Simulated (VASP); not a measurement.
Here is a VASP 6.6.1 calculation.

Contents of INCAR:

```
SYSTEM = Al3InSb4
ALGO = Normal ; EDIFF = 1E-6
EDIFFG = -0.01 ; ENCUT = 600
GGA = PE ; IBRION = 2
ISIF = 3 ; ISMEAR = 0
LASPH = .TRUE. ; LCHARG = .FALSE.
LREAL = .FALSE. ; LWAVE = .FALSE.
NELM = 80 ; NSW = 100
PREC = Accurate ; SIGMA = 0.02
```

KPOINTS

```
k-points
0
G
  6 6 6
  0 0 0
```

POSCAR

```
Al3InSb4
1.0
   -3.1597816013      3.1597816013      6.3110044543
    3.1597816013     -3.1597816013      6.3110044543
    3.1597816013      3.1597816013     -6.3110044543
Al In Sb
3 1 4
Direct
    0.5000000000      0.5000000000      0.0000000000
    0.2500000000      0.7500000000      0.5000000000
    0.7500000000      0.2500000000      0.5000000000
    0.0000000000      0.0000000000      0.0000000000
    0.8684699581      0.8684699581      0.4781497349
    0.3903202232      0.3903202232      0.5218502651
    0.1315300419      0.6096797768      0.0000000000
    0.6096797768      0.1315300419      0.0000000000
```

Potentials or basis: VASP PAW PBE potentials, release 64 (Al, In_d, Sb).

Launch:

```console
$ cat potpaw_PBE.64/Al/POTCAR potpaw_PBE.64/In_d/POTCAR potpaw_PBE.64/Sb/POTCAR > POTCAR
$ mpirun -np 1 vasp_std > vasp.out
```

Question: What does it give for the space group after relaxing (to 0.1 Å)?

Answer: I-42m (No. 121).

Question: Estimate the relaxed cell.

Answer: a = 7.744 Å, b = 7.744 Å, c = 7.744 Å, α = 131.77°, β = 131.77°, γ = 70.60°.

Question: Predict the relaxed volume.

Answer: 31.64 Å³/atom.

Forces in eV/Å, atoms in the order of the input:
```
Al   0.000  0.000  0.000
Al   0.000  0.000  0.000
Al   0.000  0.000  0.000
In   0.000  0.000  0.000
Sb   0.005  0.005 -0.006
Sb  -0.005 -0.005 -0.006
Sb   0.005 -0.005  0.006
Sb  -0.005  0.005  0.006
```

Cost: the PBE cell relaxation behind this (8 atoms in its input) needed 8.1 min of wall time on one MPI rank of Intel Xeon 6975P-C (Granite Rapids). The host was shared with other jobs, which can slow a run.
